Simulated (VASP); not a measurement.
# AlGaN2 (Pmm2) in VASP: further runs

The runs below take AlGaN2 through single point, with LDA.

Everything below comes from runs of VASP 6.6.1. Logs are shortened: lines on timing, memory, paths and dates and some standing lists are left out, and cuts for length are marked.

### Step 1. The cell of the first run

Symmetry: Pmm2, No. 25, orthorhombic system. The conventional cell has a = 3.115 Å, b = 3.115 Å, c = 13.003 Å, α = 90.00°, β = 90.00°, γ = 90.00°. Al (site symmetry mm2) has 4 N at 1.88 Å within 2.5 Å. Al (site symmetry mm2) has 4 N at 1.88 Å within 2.5 Å. Within 2.5 Å of Al (site symmetry mm2) lie 4 N at 1.88 Å. Within 2.6 Å of Ga (site symmetry mm2) lie 4 N at 1.93 Å. Ga (site symmetry mm2) has 4 N at 1.93 Å within 2.6 Å. Ga (site symmetry mm2) has 4 N at 1.85 to 1.93 Å within 2.4 Å. Within 2.5 Å of N (site symmetry mm2) lie 2 Al at 1.88 Å and 2 Ga at 1.93 Å. Within 2.5 Å of N (site symmetry mm2) lie 2 Al at 1.88 Å and 2 Ga at 1.93 Å.

### Step 2. Single point, LDA (the distance across one plane changed)

File INCAR:

```
ALGO = Normal
EDIFF = 1E-6
ENCUT = 600
GGA_COMPAT = False
ISIF = 2
ISMEAR = 0
LASPH = True
LCHARG = False
LREAL = False
LWAVE = False
NBANDS = 51
NELM = 120
PREC = Accurate
SIGMA = 0.05
```

File KPOINTS:

```
k-points
0
Gamma
  7 7 2
```

File POSCAR:

```
AlGaN2
1.0
   -3.1152864692      0.0000000000      0.0000000000
    0.0000000000     -3.1152864692      0.0000000000
    0.0000000000      0.0000000000     13.0029905387
Al Ga N
3 3 6
Direct
    0.5000000000      0.5000000000      0.1247898008
    0.5000000000      0.5000000000      0.4619684034
    0.5000000000      0.5000000000      0.7991470060
    1.0000000000      1.0000000000      0.2933791021
    1.0000000000      1.0000000000      0.6305577047
    1.0000000000      1.0000000000      0.9677363073
    0.5000000000      1.0000000000      0.2057299710
    0.5000000000      1.0000000000      0.5429085737
    0.5000000000      1.0000000000      0.8800871763
    0.0000000000      0.5000000000      0.0438496306
    0.0000000000      0.5000000000      0.3810282332
    0.0000000000      0.5000000000      0.7182068358
```

Potentials or basis: VASP PAW LDA potentials, release 64 (Al, Ga_d, N).

Launch:

```sh
cat potpaw_LDA.64/Al/POTCAR potpaw_LDA.64/Ga_d/POTCAR potpaw_LDA.64/N/POTCAR > POTCAR
mpirun -np 1 vasp_std > vasp.out
```

OUTCAR:

```text
EDIFF = 1E-6
   ENCUT = 600
   ISIF = 2
   ISMEAR = 0
   LASPH = True
   LREAL = False
   NELM = 120
   PREC = Accurate

 ion  position               nearest neighbor table
   1  0.500  0.500  0.125-   7 1.88   7 1.88  10 1.88  10 1.88   6 3.00   6 3.00   6 3.00   6 3.00
                             4 3.11   4 3.11   4 3.11   4 3.11
   2  0.500  0.500  0.462-  11 1.88  11 1.88   8 1.88   8 1.88   4 3.11   5 3.11   4 3.11   4 3.11
                             5 3.11   5 3.11   4 3.11   5 3.11
   3  0.500  0.500  0.799-  12 1.88  12 1.88   9 1.88   9 1.88   5 3.11   5 3.11   5 3.11   5 3.11
                             6 3.11   6 3.11   6 3.11   6 3.11
   4  0.000  0.000  0.293-   7 1.93  11 1.93  11 1.93   7 1.93   1 3.11   1 3.11   1 3.11   1 3.11
                             2 3.11   2 3.11   2 3.11   2 3.11
   5  0.000  0.000  0.631-   8 1.93   8 1.93  12 1.93  12 1.93   3 3.11   3 3.11   3 3.11   3 3.11
                             2 3.11   2 3.11   2 3.11   2 3.11
   6  0.000  0.000  0.968-  10 1.85  10 1.85   9 1.93   9 1.93   1 3.00   1 3.00   1 3.00   1 3.00
                             3 3.11   3 3.11   3 3.11   3 3.11
   7  0.500  0.000  0.206-   1 1.88   1 1.88   4 1.93   4 1.93
   8  0.500  0.000  0.543-   2 1.88   2 1.88   5 1.93   5 1.93
   9  0.500  0.000  0.880-   3 1.88   3 1.88   6 1.93   6 1.93
  10  0.000  0.500  0.044-   6 1.85   6 1.85   1 1.88   1 1.88
  11  0.000  0.500  0.381-   2 1.88   2 1.88   4 1.93   4 1.93
  12  0.000  0.500  0.718-   3 1.88   3 1.88   5 1.93   5 1.93

  LATTYP: Found a simple tetragonal cell.
 ALAT       =     3.1152864692
 C/A-ratio  =     4.1739309265

  Lattice vectors:

 A1 = (  -3.1152864692,   0.0000000000,   0.0000000000)
 A2 = (   0.0000000000,  -3.1152864692,   0.0000000000)
 A3 = (   0.0000000000,   0.0000000000,  13.0029905387)

Analysis of symmetry for initial positions (statically):
=====================================================================
 Subroutine PRICEL returns:
 Original cell was already a primitive cell.

 Routine SETGRP: Setting up the symmetry group for a
 simple tetragonal supercell.

 Subroutine GETGRP returns: Found  4 space group operations
 (whereof  4 operations were pure point group operations)
 out of a pool of 16 trial point group operations.

The static configuration has the point symmetry C_2v.

Analysis of symmetry for dynamics (positions and initial velocities):
=====================================================================
 Subroutine PRICEL returns:
 Original cell was already a primitive cell.

 Routine SETGRP: Setting up the symmetry group for a
 simple tetragonal supercell.

 Subroutine GETGRP returns: Found  4 space group operations
 (whereof  4 operations were pure point group operations)
 out of a pool of 16 trial point group operations.

The dynamic configuration has the point symmetry C_2v.

 Subroutine INISYM returns: Found  4 space group operations
 (whereof  4 operations are pure point group operations),
 and found     1 'primitive' translations

----------------------------------------------------------------------------------------

                                     Primitive cell

  volume of cell :     126.1942

  direct lattice vectors                    reciprocal lattice vectors
    -3.115286469  0.000000000  0.000000000    -0.320997767  0.000000000  0.000000000
     0.000000000 -3.115286469  0.000000000     0.000000000 -0.320997767  0.000000000
     0.000000000  0.000000000 13.002990539     0.000000000  0.000000000  0.076905385

  length of vectors
     3.115286469  3.115286469 13.002990539     0.320997767  0.320997767  0.076905385

  position of ions in fractional coordinates (direct lattice)
     0.500000000  0.500000000  0.124789801
     0.500000000  0.500000000  0.461968403
     0.500000000  0.500000000  0.799147006
     0.000000000  0.000000000  0.293379102
     0.000000000  0.000000000  0.630557705
     0.000000000  0.000000000  0.967736307
     0.500000000  0.000000000  0.205729971
     0.500000000  0.000000000  0.542908574
     0.500000000  0.000000000  0.880087176
     0.000000000  0.500000000  0.043849631
     0.000000000  0.500000000  0.381028233
     0.000000000  0.500000000  0.718206836

  ion indices of the primitive-cell ions
   primitive index   ion index
                 1           1
                 2           2
                 3           3
                 4           4
                 5           5
                 6           6
                 7           7
                 8           8
                 9           9
                10          10
                11          11
                12          12

----------------------------------------------------------------------------------------

 KPOINTS: k-points

Automatic generation of k-mesh.
 Grid dimensions read from file:
 generate k-points for:    7    7    2

 Generating k-lattice:

  Cartesian coordinates                     Fractional coordinates (reciprocal lattice)
    -0.045856824  0.000000000  0.000000000     0.142857143  0.000000000  0.000000000
     0.000000000 -0.045856824  0.000000000     0.000000000  0.142857143  0.000000000
     0.000000000  0.000000000  0.038452693     0.000000000  0.000000000  0.500000000

  Length of vectors
     0.045856824  0.045856824  0.038452693

  Shift w.r.t. Gamma in fractional coordinates (k-lattice)
     0.000000000  0.000000000  0.000000000

 Subroutine IBZKPT returns following result:
 ===========================================

 Found     32 irreducible k-points:

 Following reciprocal coordinates:
            Coordinates               Weight
  0.000000  0.000000  0.000000      1.000000
  0.142857  0.000000  0.000000      2.000000
  0.000000  0.142857  0.000000      2.000000
  0.285714  0.000000  0.000000      2.000000
  0.000000  0.285714  0.000000      2.000000
  0.428571  0.000000  0.000000      2.000000
[... 16 lines left out ...]
  0.000000  0.428571  0.500000      2.000000
  0.142857  0.142857  0.500000      4.000000
 [... further k-points ...]
   k-points           NKPTS =     32   k-points in BZ     NKDIM =     32   number of bands    NBANDS=     51
   number of dos      NEDOS =    301   number of ions     NIONS =     12
   total plane-waves  NPLWV =  84672
   dimension x,y,z NGX =    28 NGY =   28 NGZ =  108
   dimension x,y,z NGXF=    56 NGYF=   56 NGZF=  216
   ions per type =               3   3   6
   NGX,Y,Z   is equivalent  to a cutoff of  14.94, 14.94, 13.81 a.u.
   NGXF,Y,Z  is equivalent  to a cutoff of  29.88, 29.88, 27.62 a.u.
 SYSTEM =  unknown system
   PREC   = accura    normal or accurate (medium, high low for compatibility)
   ISTART =      0    job   : 0-new  1-cont  2-samecut
   ICHARG =      2    charge: 1-file 2-atom 10-const
   ISPIN  =      1    spin polarized calculation?
   LNONCOLLINEAR =      F non collinear calculations
   LSORBIT =      F    spin-orbit coupling
   LASPH  =      T    aspherical Exc in radial PAW
   ENCUT  =  600.0 eV  44.10 Ry    6.64 a.u.   6.22  6.22 25.97*2*pi/ulx,y,z
   NELM   =    120;   NELMIN=  2; NELMDL= -5     # of ELM steps
   EDIFF  = 0.1E-05   stopping-criterion for ELM
   LREAL  =      F    real-space projection
   EDIFFG = 0.1E-04   stopping-criterion for IOM
   NSW    =      0    number of steps for IOM
   IBRION =     -1    ionic relax: 0-MD 1-quasi-New 2-CG
   NFREE  =      0    steps in history (QN), initial steepest desc. (CG)
   ISIF   =      2    stress and relaxation
   ISYM   =      2    0-nonsym 1-usesym 2-fastsym
   POTIM  = 0.5000    time-step for ionic-motion
   TEBEG  =    0.0;   TEEND  =   0.0 temperature during run
   PSTRESS=    0.0 pullay stress
   NELECT =      78.0000    total number of electrons
   NUPDOWN=      -1.0000    fix difference up-down
   EMIN   =  10.00;   EMAX   =-10.00  energy-range for DOS
   EFERMI =   0.00;   METHOD = LEGACY
   ISMEAR =     0;   SIGMA  =   0.05  broadening in eV -4-tet -1-fermi 0-gaus
   EFERMI_NEDOS =   21; number of points for ismear=-14 and -15
   IALGO  =     38    algorithm
   IMIX   =      4    mixing-type and parameters
     AMIX     =   0.40;   BMIX     =  1.00
     AMIX_MAG =   1.60;   BMIX_MAG =  1.00
  volume/ion in A,a.u.               =      10.52        70.97
  Fermi-wavevector in a.u.,A,eV,Ry     =   1.394526  2.635272 26.459288  1.944703
  Thomas-Fermi vector in A             =   2.518067
   LORBIT       =      0    0 simple, 1 ext, 2 COOP (PROOUT), +10 PAW based schemes
   GGA     = CA    functional components
   LHFCALC =     F    Hartree Fock is set to
   AEXX    =    0.0000 exact exchange contribution
   IVDW    =     0    specifies the selected vdW correction
   LEPSILON=     F    determine dielectric tensor
   LRPA    =     F    only Hartree local field effects (RPA)
 non-spin polarized calculation
 Gauss-broadening in eV      SIGMA  =   0.05
  energy-cutoff  :      600.00
  volume of cell :      126.19
 maximum number of plane-waves:      4240
 NGX is ok and might be reduce to    28
   NGX = 13   NGY = 13   NGZ = 51

 number of electron      78.0000004 magnetization

 Free energy of the ion-electron system (eV)
  ---------------------------------------------------
  ext. energy  EPLUGINS =         0.00000000
  ---------------------------------------------------
  free energy    TOTEN  =       -90.76993217 eV

  energy without entropy =      -90.76993217  energy(sigma->0) =      -90.76993217

 E-fermi :   6.0868     XC(G=0): -11.9022

 val. band max:        5.8637002150   @ k =   0.0000   0.0000   0.0000
 cond. band min:       8.8987497213   @ k =   0.0000   0.0000   0.0000
 fundamental gap:      3.0350495063
 Fermi energy:         6.0868079587

 k-point     1 :       0.0000    0.0000    0.0000
  band No.  band energies     occupation
      1     -10.0288      2.00000
      2      -9.4836      2.00000
      3      -9.2320      2.00000
      4      -8.7010      2.00000
      5      -8.4612      2.00000
      6      -8.2578      2.00000
[... 43 lines left out ...]
     50      15.5553      0.00000
     51      17.1983      0.00000
[... 1240 lines left out ...]
     50      15.8294      0.00000
     51      16.0028      0.00000

 [... further k-points ...]

------------------------ aborting loop because EDIFF is reached ----------------------------------------

  FORCE on cell =-STRESS in cart. coord.  units (eV):
  Direction    XX          YY          ZZ          XY          YZ          ZX
  --------------------------------------------------------------------------------------
  -------------------------------------------------------------------------------------
  Total        1.4667147      3.6348728      3.3017741      0.0000000      0.0000000      0.0000000
  in kB       18.6216003     46.1488178     41.9197534      0.0000000      0.0000000      0.0000000
  external PRESSURE =      35.5633905 kB  Pullay stress =       0.0000000 kB

 VOLUME and BASIS-vectors are now :
 -----------------------------------------------------------------------------
  energy-cutoff  :      600.00
  volume of cell :      126.19
      direct lattice vectors                 reciprocal lattice vectors
    -3.115286469  0.000000000  0.000000000    -0.320997767  0.000000000  0.000000000
     0.000000000 -3.115286469  0.000000000     0.000000000 -0.320997767  0.000000000
     0.000000000  0.000000000 13.002990539     0.000000000  0.000000000  0.076905385

 POSITION                                       TOTAL-FORCE (eV/Angst)
 -----------------------------------------------------------------------------------
     -1.55764     -1.55764      1.62264         0.000000      0.000000      0.411227
     -1.55764     -1.55764      6.00697         0.000000      0.000000      0.140477
     -1.55764     -1.55764     10.39130         0.000000      0.000000      0.115484
      0.00000      0.00000      3.81481         0.000000      0.000000      0.114285
      0.00000      0.00000      8.19914         0.000000      0.000000      0.127877
      0.00000      0.00000     12.58347         0.000000      0.000000     -2.101200
     -1.55764      0.00000      2.67510         0.000000      0.000000     -0.180348
     -1.55764      0.00000      7.05944         0.000000      0.000000     -0.164978
     -1.55764      0.00000     11.44377         0.000000      0.000000     -0.243982
      0.00000     -1.55764      0.57018         0.000000      0.000000      1.990733
      0.00000     -1.55764      4.95451         0.000000      0.000000     -0.103843
      0.00000     -1.55764      9.33884         0.000000      0.000000     -0.105733
 -----------------------------------------------------------------------------------
    total drift:                               -0.000000      0.000000     -0.000950

  FREE ENERGIE OF THE ION-ELECTRON SYSTEM (eV)
  ---------------------------------------------------
  free  energy   TOTEN  =       -90.7699321702 eV

  energy  without entropy=      -90.7699321702  energy(sigma->0) =      -90.76993217
```

Wall time 6.4 min (1 thread of Oxide Virtual Turin-like, shared host); peak memory 0.32 GiB.

Results:

- Free energy: -90.7699 eV
- Pressure: 3.6 GPa
- Largest force: 2.101 eV/Å
- Band gap on the k mesh: 3.04 eV

Forces on the atoms (eV/Å):
```
Al   0.000  0.000  0.411
Al   0.000  0.000  0.140
Al   0.000  0.000  0.115
Ga   0.000  0.000  0.114
Ga   0.000  0.000  0.128
Ga   0.000  0.000 -2.101
N    0.000  0.000 -0.180
N    0.000  0.000 -0.165
N    0.000  0.000 -0.244
N    0.000  0.000  1.991
N    0.000  0.000 -0.104
N    0.000  0.000 -0.106
```

Levels at points of the mesh, in eV from the valence-band top:
```
           k point  band 36  band 37  band 38  band 39  band 40  band 41  band 42  band 43
(0.00, 0.00, 0.00)    -0.61    -0.21    -0.06     0.00     3.04     3.32     4.43     4.46
(0.00, 0.00, 0.50)    -0.41    -0.33    -0.15    -0.10     3.35     3.51     3.85     4.09
```

Caveat: the cell differs from its parent crystal (the distance across one plane changed); the cell stands under pressure; forces of over 1 eV/Å act on the atoms, so gaps and moduli don't describe the material at rest. A k mesh can miss the band edges.

### Step 3. Single point, LDA (the distance across one plane changed)

File INCAR:

```
PREC = Accurate
ENCUT = 600
EDIFF = 1E-6
ISMEAR = 0
SIGMA = 0.05
LREAL = F
LASPH = T
NELM = 120
ALGO = Normal
ISIF = 2
LWAVE = F
LCHARG = F
NBANDS = 51
GGA_COMPAT = F
```

File KPOINTS:

```
Automatic mesh
0
Gamma
  7 7 2
```

File POSCAR:

```
AlGaN2
1.0
   -3.1152864692      0.0000000000      0.0000000000
    0.0000000000     -3.1152864692      0.0000000000
    0.0000000000      0.0000000000     13.4029905387
Al Ga N
3 3 6
Direct
    0.5000000000      0.5000000000      0.1210655633
    0.5000000000      0.5000000000      0.4481813788
    0.5000000000      0.5000000000      0.7752971942
    1.0000000000      1.0000000000      0.2846234710
    1.0000000000      1.0000000000      0.6117392865
    1.0000000000      1.0000000000      0.9388551019
    0.5000000000      1.0000000000      0.1995901481
    0.5000000000      1.0000000000      0.5267059636
    0.5000000000      1.0000000000      0.8538217790
    0.0000000000      0.5000000000      0.0425409785
    0.0000000000      0.5000000000      0.3696567939
    0.0000000000      0.5000000000      0.6967726094
```

Potentials or basis: VASP PAW LDA potentials, release 64 (Al, Ga_d, N).

Launch:

```sh
cat potpaw_LDA.64/Al/POTCAR potpaw_LDA.64/Ga_d/POTCAR potpaw_LDA.64/N/POTCAR > POTCAR
mpirun -np 1 vasp_std > vasp.out
```

Wall time 5.3 min (1 thread of Oxide Virtual Turin-like, shared host); peak memory 0.32 GiB.

It converged, with:

```
Free energy            : -90.5763 eV
Pressure               : -2.3 GPa
Largest force          : 2.722 eV/Å
Band gap on the k mesh : 2.34 eV
```

Forces in eV/Å, atoms in the order of the input:
```
Al   0.000  0.000 -0.740
Al   0.000  0.000 -0.224
Al   0.000  0.000 -0.189
Ga   0.000  0.000 -0.178
Ga   0.000  0.000 -0.205
Ga   0.000  0.000  2.722
N    0.000  0.000  0.228
N    0.000  0.000  0.184
N    0.000  0.000  0.223
N    0.000  0.000 -2.311
N    0.000  0.000  0.245
N    0.000  0.000  0.244
```

Stress tensor (GPa, compression positive):
```
-0.18  0.00  0.00
 0.00 -1.76  0.00
 0.00  0.00 -4.94
```

Levels at points of the mesh, in eV from the valence-band top:
| k point | band 37 | band 38 | band 39 | band 40 | band 41 | band 42 |
| --- | --- | --- | --- | --- | --- | --- |
| (0.00, 0.00, 0.00) | -0.73 | -0.34 | -0.04 | 2.34 | 3.10 | 3.89 |
| (0.00, 0.00, 0.50) | -0.67 | -0.39 | -0.06 | 2.67 | 3.06 | 3.41 |

Caveat: the cell differs from its parent crystal (the distance across one plane changed); forces of over 1 eV/Å act on the atoms, so gaps and moduli don't describe the material at rest. A k mesh can miss the band edges.
